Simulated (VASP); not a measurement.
# Ge2As (C222) in VASP: single point with PBE

Aim: the single point of Ge2As with PBE.

Everything below comes from runs of VASP 6.6.1. Logs are shortened: lines on timing, memory, paths and dates and some standing lists are left out, and cuts for length are marked.

**1. The cell of the first run**

The structure is orthorhombic, space group C222 (No. 21). Conventional cell: a = 3.079 Å, b = 5.294 Å, c = 7.280 Å, α = 90.00°, β = 90.00°, γ = 90.00°. Ge (site symmetry 2) has 4 As at 2.84 to 3.58 Å and 10 Ge at 2.93 to 3.63 Å within 3.7 Å. As (site symmetry 222) has 8 Ge at 2.84 to 3.58 Å and 6 As at 3.06 to 3.08 Å within 3.7 Å.

The cell was generated, and may not be a known phase.

**2. Single point, PBE**

File INCAR:

```
  PREC = Accurate
  ENCUT = 500
  EDIFF = 1E-6
  ISMEAR = 0
  SIGMA = 0.2
  LREAL = False
  LASPH = True
  NELM = 120
  ALGO = Normal
  ISIF = 2
  LWAVE = False
  LCHARG = True
  GGA = PE
  LELF = True
  LVHAR = True
  NBANDS = 24
  GGA_COMPAT = False
```

File KPOINTS:

```
Automatic mesh
0
Gamma
  7 7 3
```

File POSCAR:

```
Ge2As
1.0
    1.5393853782     -2.6470951352      0.0000000000
    1.5393853782      2.6470951352      0.0000000000
    0.0000000000      0.0000000000      7.2800876723
Ge As
2 1
Direct
    0.0000000000      0.5000000000      0.3289844059
    0.5000000000      0.0000000000      0.6710155941
    0.0000000000      0.0000000000      0.0000000000
```

Potentials or basis: VASP PAW PBE potentials, release 64 (Ge_d, As).

The run is started by

```sh
cat potpaw_PBE.64/Ge_d/POTCAR potpaw_PBE.64/As/POTCAR > POTCAR
mpirun -np 1 vasp_std > vasp.out
```

OUTCAR:

```text
PREC = Accurate
   ENCUT = 500
   EDIFF = 1E-6
   ISMEAR = 0
   LREAL = False
   LASPH = True
   NELM = 120
   ISIF = 2
   GGA = PE

 ion  position               nearest neighbor table
   1  0.000  0.500  0.329-   3 2.84   3 2.84
   2  0.500  0.000  0.671-   3 2.84   3 2.84
   3  0.000  0.000  0.000-   1 2.84   2 2.84   1 2.84   2 2.84

  LATTYP: Found a base centered orthorhombic cell.
 ALAT       =     3.0787707564
 B/A-ratio  =     1.7195792377
 C/A-ratio  =     2.3646085559

  Lattice vectors:

 A1 = (   1.5393853782,  -2.6470951352,   0.0000000000)
 A2 = (   1.5393853782,   2.6470951352,   0.0000000000)
 A3 = (   0.0000000000,   0.0000000000,   7.2800876723)

Analysis of symmetry for initial positions (statically):
=====================================================================
 Subroutine PRICEL returns:
 Original cell was already a primitive cell.

 Routine SETGRP: Setting up the symmetry group for a
 base centered orthorhombic supercell.

 Subroutine GETGRP returns: Found  4 space group operations
 (whereof  4 operations were pure point group operations)
 out of a pool of  8 trial point group operations.

The static configuration has the point symmetry D_2 .

Analysis of symmetry for dynamics (positions and initial velocities):
=====================================================================
 Subroutine PRICEL returns:
 Original cell was already a primitive cell.

 Routine SETGRP: Setting up the symmetry group for a
 base centered orthorhombic supercell.

 Subroutine GETGRP returns: Found  4 space group operations
 (whereof  4 operations were pure point group operations)
 out of a pool of  8 trial point group operations.

The dynamic configuration has the point symmetry D_2 .

 Subroutine INISYM returns: Found  4 space group operations
 (whereof  4 operations are pure point group operations),
 and found     1 'primitive' translations

----------------------------------------------------------------------------------------

                                     Primitive cell

  volume of cell :      59.3313

  direct lattice vectors                    reciprocal lattice vectors
     1.539385378 -2.647095135  0.000000000     0.324804956 -0.188886298  0.000000000
     1.539385378  2.647095135  0.000000000     0.324804956  0.188886298  0.000000000
     0.000000000  0.000000000  7.280087672     0.000000000  0.000000000  0.137360983

  length of vectors
     3.062159368  3.062159368  7.280087672     0.375734338  0.375734338  0.137360983

  position of ions in fractional coordinates (direct lattice)
     1.000000000  0.500000000  0.328984406
     0.500000000  1.000000000  0.671015594
     0.000000000  0.000000000  0.000000000

  ion indices of the primitive-cell ions
   primitive index   ion index
                 1           1
                 2           2
                 3           3

----------------------------------------------------------------------------------------

 KPOINTS: Automatic mesh

Automatic generation of k-mesh.
 Grid dimensions read from file:
 generate k-points for:    7    7    3

 Generating k-lattice:

  Cartesian coordinates                     Fractional coordinates (reciprocal lattice)
     0.046400708 -0.026983757  0.000000000     0.142857143 -0.000000000  0.000000000
     0.046400708  0.026983757  0.000000000    -0.000000000  0.142857143  0.000000000
     0.000000000  0.000000000  0.045786994     0.000000000  0.000000000  0.333333333

  Length of vectors
     0.053676334  0.053676334  0.045786994

  Shift w.r.t. Gamma in fractional coordinates (k-lattice)
     0.000000000  0.000000000  0.000000000

 Subroutine IBZKPT returns following result:
 ===========================================

 Found     32 irreducible k-points:

 Following reciprocal coordinates:
            Coordinates               Weight
  0.000000  0.000000  0.000000      1.000000
  0.142857  0.000000  0.000000      4.000000
  0.285714 -0.000000  0.000000      4.000000
  0.428571  0.000000  0.000000      4.000000
  0.142857  0.142857  0.000000      2.000000
  0.285714  0.142857  0.000000      4.000000
[... 16 lines left out ...]
  0.428571  0.142857  0.333333      8.000000
 -0.428571  0.142857  0.333333      8.000000
 [... further k-points ...]
   k-points           NKPTS =     32   k-points in BZ     NKDIM =     32   number of bands    NBANDS=     24
   number of dos      NEDOS =    301   number of ions     NIONS =      3
   total plane-waves  NPLWV =  31104
   dimension x,y,z NGX =    24 NGY =   24 NGZ =   54
   dimension x,y,z NGXF=    48 NGYF=   48 NGZF=  108
   ions per type =               2   1
   NGX,Y,Z   is equivalent  to a cutoff of  13.03, 13.03, 12.33 a.u.
   NGXF,Y,Z  is equivalent  to a cutoff of  26.06, 26.06, 24.66 a.u.
 SYSTEM =  unknown system
   PREC   = accura    normal or accurate (medium, high low for compatibility)
   ISTART =      0    job   : 0-new  1-cont  2-samecut
   ICHARG =      2    charge: 1-file 2-atom 10-const
   ISPIN  =      1    spin polarized calculation?
   LNONCOLLINEAR =      F non collinear calculations
   LSORBIT =      F    spin-orbit coupling
   LASPH  =      T    aspherical Exc in radial PAW
   ENCUT  =  500.0 eV  36.75 Ry    6.06 a.u.   5.58  5.58 13.27*2*pi/ulx,y,z
   NELM   =    120;   NELMIN=  2; NELMDL= -5     # of ELM steps
   EDIFF  = 0.1E-05   stopping-criterion for ELM
   LREAL  =      F    real-space projection
   EDIFFG = 0.1E-04   stopping-criterion for IOM
   NSW    =      0    number of steps for IOM
   IBRION =     -1    ionic relax: 0-MD 1-quasi-New 2-CG
   NFREE  =      0    steps in history (QN), initial steepest desc. (CG)
   ISIF   =      2    stress and relaxation
   ISYM   =      2    0-nonsym 1-usesym 2-fastsym
   POTIM  = 0.5000    time-step for ionic-motion
   TEBEG  =    0.0;   TEEND  =   0.0 temperature during run
   PSTRESS=    0.0 pullay stress
   NELECT =      33.0000    total number of electrons
   NUPDOWN=      -1.0000    fix difference up-down
   EMIN   =  10.00;   EMAX   =-10.00  energy-range for DOS
   EFERMI =   0.00;   METHOD = LEGACY
   ISMEAR =     0;   SIGMA  =   0.20  broadening in eV -4-tet -1-fermi 0-gaus
   EFERMI_NEDOS =   21; number of points for ismear=-14 and -15
   IALGO  =     38    algorithm
   IMIX   =      4    mixing-type and parameters
     AMIX     =   0.40;   BMIX     =  1.00
     AMIX_MAG =   1.60;   BMIX_MAG =  1.00
  volume/ion in A,a.u.               =      19.78       133.46
  Fermi-wavevector in a.u.,A,eV,Ry     =   1.346330  2.544195 24.661994  1.812605
  Thomas-Fermi vector in A             =   2.474171
   LORBIT       =      0    0 simple, 1 ext, 2 COOP (PROOUT), +10 PAW based schemes
   GGA     = PE    functional components
   LHFCALC =     F    Hartree Fock is set to
   AEXX    =    0.0000 exact exchange contribution
   IVDW    =     0    specifies the selected vdW correction
   LEPSILON=     F    determine dielectric tensor
   LRPA    =     F    only Hartree local field effects (RPA)
 non-spin polarized calculation
 Gauss-broadening in eV      SIGMA  =   0.20
  energy-cutoff  :      500.00
  volume of cell :       59.33
 maximum number of plane-waves:      1527
   NGX = 11   NGY = 11   NGZ = 27

 number of electron      32.9999998 magnetization

 Free energy of the ion-electron system (eV)
  ---------------------------------------------------
  ext. energy  EPLUGINS =         0.00000000
  ---------------------------------------------------
  free energy    TOTEN  =       -12.68806668 eV

  energy without entropy =      -12.67446530  energy(sigma->0) =      -12.68126599

 E-fermi :   6.2770     XC(G=0): -10.8951

 val. band max:        6.1655742939   @ k =  -0.2857   0.1429   0.0000
 cond. band min:       6.2847621289   @ k =   0.2857   0.2857   0.3333
 fundamental gap:      0.1191878349
 Fermi energy:         6.2769930876

 k-point     1 :       0.0000    0.0000    0.0000
  band No.  band energies     occupation
      1     -18.5784      2.00000
      2     -18.5618      2.00000
      3     -18.5588      2.00000
      4     -18.5498      2.00000
      5     -18.5438      2.00000
      6     -18.5411      2.00000
[... 16 lines left out ...]
     23      15.8653      0.00000
     24      16.6838      0.00000

 k-point     2 :       0.1429    0.0000    0.0000
  band No.  band energies     occupation
      1     -18.5752      2.00000
      2     -18.5618      2.00000
      3     -18.5567      2.00000
      4     -18.5472      2.00000
      5     -18.5405      2.00000
      6     -18.5314      2.00000
[... 16 lines left out ...]
     23      16.3503      0.00000
     24      16.8274      0.00000

 k-point     3 :       0.2857   -0.0000    0.0000
  band No.  band energies     occupation
      1     -18.5792      2.00000
      2     -18.5746      2.00000
      3     -18.5571      2.00000
      4     -18.5434      2.00000
      5     -18.5232      2.00000
      6     -18.5177      2.00000
[... 16 lines left out ...]
     23      14.7523      0.00000
     24      15.2509      0.00000

 k-point     4 :       0.4286    0.0000    0.0000
  band No.  band energies     occupation
      1     -18.5858      2.00000
      2     -18.5847      2.00000
      3     -18.5599      2.00000
      4     -18.5532      2.00000
      5     -18.5217      2.00000
      6     -18.5207      2.00000
[... 16 lines left out ...]
     23      13.0652      0.00000
     24      13.7710      0.00000

 k-point     5 :       0.1429    0.1429    0.0000
  band No.  band energies     occupation
      1     -18.5685      2.00000
      2     -18.5668      2.00000
      3     -18.5602      2.00000
      4     -18.5540      2.00000
      5     -18.5227      2.00000
      6     -18.5202      2.00000
[... 16 lines left out ...]
     23      16.7593      0.00000
     24      17.0785      0.00000

 k-point     6 :       0.2857    0.1429    0.0000
  band No.  band energies     occupation
      1     -18.5738      2.00000
      2     -18.5714      2.00000
      3     -18.5560      2.00000
      4     -18.5504      2.00000
      5     -18.5250      2.00000
      6     -18.5204      2.00000
[... 16 lines left out ...]
     23      14.6433      0.00000
     24      15.5845      0.00000
[... 379 lines left out ...]
 k-point    21 :       0.1429    0.1429    0.3333
  band No.  band energies     occupation
      1     -18.5684      2.00000
      2     -18.5673      2.00000
      3     -18.5602      2.00000
      4     -18.5540      2.00000
      5     -18.5226      2.00000
      6     -18.5202      2.00000
[... 16 lines left out ...]
     23      15.8512      0.00000
     24      16.4463      0.00000

 k-point    22 :       0.2857    0.1429    0.3333
  band No.  band energies     occupation
      1     -18.5741      2.00000
      2     -18.5715      2.00000
      3     -18.5562      2.00000
      4     -18.5506      2.00000
      5     -18.5248      2.00000
      6     -18.5204      2.00000
[... 16 lines left out ...]
     23      14.5452      0.00000
     24      15.7144      0.00000

 k-point    23 :       0.4286    0.1429    0.3333
  band No.  band energies     occupation
      1     -18.5763      2.00000
      2     -18.5744      2.00000
      3     -18.5568      2.00000
      4     -18.5525      2.00000
      5     -18.5275      2.00000
      6     -18.5206      2.00000
[... 16 lines left out ...]
     23      14.9375      0.00000
     24      15.3746      0.00000

 k-point    24 :      -0.4286    0.1429    0.3333
  band No.  band energies     occupation
      1     -18.5727      2.00000
      2     -18.5679      2.00000
      3     -18.5567      2.00000
      4     -18.5494      2.00000
      5     -18.5249      2.00000
      6     -18.5233      2.00000
[... 16 lines left out ...]
     23      14.6151      0.00000
     24      15.6571      0.00000

 [... further k-points ...]
[... 5 lines left out ...]
  --------------------------------------------------------------------------------------
  -------------------------------------------------------------------------------------
  Total       -0.3159791     -0.2807558      0.1171342      0.0000000      0.0000000      0.0000000
  in kB       -8.5326789     -7.5815116      3.1630844      0.0000000      0.0000000      0.0000000
  external PRESSURE =      -4.3170354 kB  Pullay stress =       0.0000000 kB

 VOLUME and BASIS-vectors are now :
 -----------------------------------------------------------------------------
  energy-cutoff  :      500.00
  volume of cell :       59.33
      direct lattice vectors                 reciprocal lattice vectors
     1.539385378 -2.647095135  0.000000000     0.324804956 -0.188886298  0.000000000
     1.539385378  2.647095135  0.000000000     0.324804956  0.188886298  0.000000000
     0.000000000  0.000000000  7.280087672     0.000000000  0.000000000  0.137360983

 POSITION                                       TOTAL-FORCE (eV/Angst)
 -----------------------------------------------------------------------------------
      0.76969      1.32355      2.39504         0.000000      0.000000     -0.033036
      0.76969     -1.32355      4.88505        -0.000000      0.000000      0.033036
      0.00000      0.00000      0.00000         0.000000      0.000000      0.000000
 -----------------------------------------------------------------------------------
    total drift:                                0.000000      0.000000      0.000000

  FREE ENERGIE OF THE ION-ELECTRON SYSTEM (eV)
  ---------------------------------------------------
  free  energy   TOTEN  =       -12.6880666765 eV

  energy  without entropy=      -12.6744653006  energy(sigma->0) =      -12.68126599
```

It took 44 s on 1 thread of AMD EPYC (Zen 4), shared host; peak memory 0.17 GiB.

Results:

| Item | Value |
| --- | --- |
| Free energy | -12.6881 eV |
| Pressure | -0.4 GPa |
| Largest force | 0.033 eV/Å |
| Band gap on the k mesh | zero (an odd number of electrons rules out a gap without spin polarisation) |

Forces in eV/Å, atoms in the order of the input:
```
Ge   0.000  0.000 -0.033
Ge   0.000  0.000  0.033
As   0.000  0.000  0.000
```

Levels at points of the mesh, in eV from the Fermi level:
```tsv
k point	band 14	band 15	band 16	band 17	band 18	band 19
(0.00, 0.00, 0.00)	-2.17	-1.70	3.88	4.17	6.25	7.25
```

Caveat: an odd number of electrons without spin polarisation forces a metal; a magnetic or distorted state may lie lower.

The gap in the log of VASP goes by the Fermi energy; the results here count the filled bands.